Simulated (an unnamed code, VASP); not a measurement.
## Two plane-wave programs on HfTeSe5

```
CELL_PARAMETERS angstrom
3.80820 0.00000 0.00000
-1.90410 3.29800 0.00000
0.00000 0.00000 15.88362
ATOMIC_POSITIONS crystal
Hf 0.00000 0.00000 0.98581
Te 0.00000 0.00000 0.42216
Se 0.33333 0.66667 0.08408
Se 0.66667 0.33333 0.88785
Se 0.33333 0.66667 0.54812
Se 0.66667 0.33333 0.31088
Se 0.00000 0.00000 0.66110
```

Alike in both runs: functional PBE; k mesh 4 × 4 × 1; occupations gaussian, width 0.15 eV; no spin polarisation.

The unnamed code relaxed the structure, and its values are those at the end. VASP's run is a single point on that final structure, the one shown.

```csv
,VASP,unnamed code
version,VASP 6.6.1,unnamed code
potentials or method,"VASP PAW PBE potentials, release 64 (Hf_pv, Te, Se)","scalar-relativistic, plane waves, PAW"
plane-wave cutoff (eV),500,420
valence electrons in the cell,46,122
```

```csv
,VASP,unnamed code,unnamed code less VASP
gap on the k mesh at the Fermi level (eV),none,none,-
pressure (GPa),-0.1,0.0,+0.14
rms of the force components (eV/Å),0.016,0.006,-0.0102
```

A gap of «none» marks a metal or a gap that the smearing closes. VASP's potentials hold 46 valence electrons a cell and the unnamed code's 122, so a difference there can come from the potentials and not from the codes.

The k mesh is coarse, so the values compare programs but aren't converged. Neither program's run includes spin-orbit coupling.

Cost of the runs:

|  | unnamed code | VASP |
| --- | --- | --- |
| wall time | 56 s | not given |
| run on | 1 thread | 1 core |
| processor | Intel Xeon Platinum 8259CL (Skylake/Cascade Lake) | Intel Xeon Platinum 8259CL (Skylake/Cascade Lake) |
| launch command | `dft run input.yaml --threads 1 --pin off --max-ram 2560MiB --backend cpu --events-out ev --progress --plain --runs-dir out` | `mpirun -np 1 vasp_std > vasp.out` |

Each run was timed once on a host shared with other jobs, which can slow it. The unnamed code's time covers its whole relaxation, of 9 steps. The unnamed code was a development build.
